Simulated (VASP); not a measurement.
A run of VASP 6.6.1 is set up as follows.

POSCAR

```
CuF
1.0
    2.7328256442      0.0000000000      0.0000000000
   -1.3664128221      2.3666964320      0.0000000000
    0.0000000000      0.0000000000      6.5839183161
Cu F
2 2
Direct
    0.3333333333      0.6666666667      0.0459865600
    0.6666666667      0.3333333333      0.5459865600
    0.3333333333      0.6666666667      0.3290134400
    0.6666666667      0.3333333333      0.8290134400
```

The input INCAR.step1:

```
ALGO     = Normal         # electronic algorithm
EDIFF    = 1E-5           # SCF threshold, eV
ENCUT    = 900            # plane-wave cutoff, eV
GGA      = PE             # functional
GGA_COMPAT= F            
ISMEAR   = -1             # smearing method
LASPH    = T              # aspherical terms in the spheres
LCHARG   = F              # write CHGCAR
LREAL    = F              # projectors in reciprocal space
LWAVE    = T              # write WAVECAR
NBANDS   = 34             # bands
NELM     = 120            # most SCF steps
PREC     = Accurate       # precision mode
SIGMA    = 0.02           # smearing width, eV
```

Contents of INCAR.step2:

```
ALGO     = Normal         # electronic algorithm
EDIFF    = 1E-6           # SCF threshold, eV
ENCUT    = 900            # plane-wave cutoff, eV
GGA_COMPAT= F            
ISIF     = 2              # what is computed and relaxed
ISMEAR   = -1             # smearing method
ISTART   = 1            
LASPH    = T              # aspherical terms in the spheres
LCHARG   = F              # write CHGCAR
LMIXTAU  = T            
LREAL    = F              # projectors in reciprocal space
LWAVE    = F              # write WAVECAR
METAGGA  = R2SCAN         # meta-GGA
NBANDS   = 34             # bands
NELM     = 120            # most SCF steps
PREC     = Accurate       # precision mode
SIGMA    = 0.02           # smearing width, eV
```

KPOINTS

```
k-points
0
Gamma
  9 9 4
```

Potentials or basis: VASP PAW PBE potentials, release 64 (Cu_sv_GW, F).

The run is started by

```sh
$ cat potpaw_PBE.64/Cu_sv_GW/POTCAR potpaw_PBE.64/F/POTCAR > POTCAR
$ cp INCAR.step1 INCAR
$ mpirun -np 1 vasp_std > vasp.out
$ cp INCAR.step2 INCAR
$ mpirun -np 1 vasp_std > vasp.out
```

Task: Estimate the band gap on the k mesh.

Result: 0.44 eV (least direct gap 0.89 eV).

Task: Estimate the largest force.

Result: 0.100 eV/Å.

Task: What does it give for the pressure?

Result: 7.4 GPa.

Forces in eV/Å, atoms in the order of the input:
```
Cu   0.000  0.000 -0.100
Cu   0.000  0.000 -0.100
F    0.000  0.000  0.100
F    0.000  0.000  0.100
```

Caveat: the stress differs along the axes, from 5 to 13 GPa; the structure was generated, so it needn't be the stable form of CuF; semilocal functionals underestimate gaps, and a narrow one can read as zero; the PAW data sets were made with another functional, which shifts forces and pressure a little. A k mesh can miss the band edges.

The r2SCAN single point behind this (4 atoms in its input) took 5.7 min (wall time) on one MPI rank of Intel Xeon Platinum 8488C (Sapphire Rapids). The host was shared with other jobs.
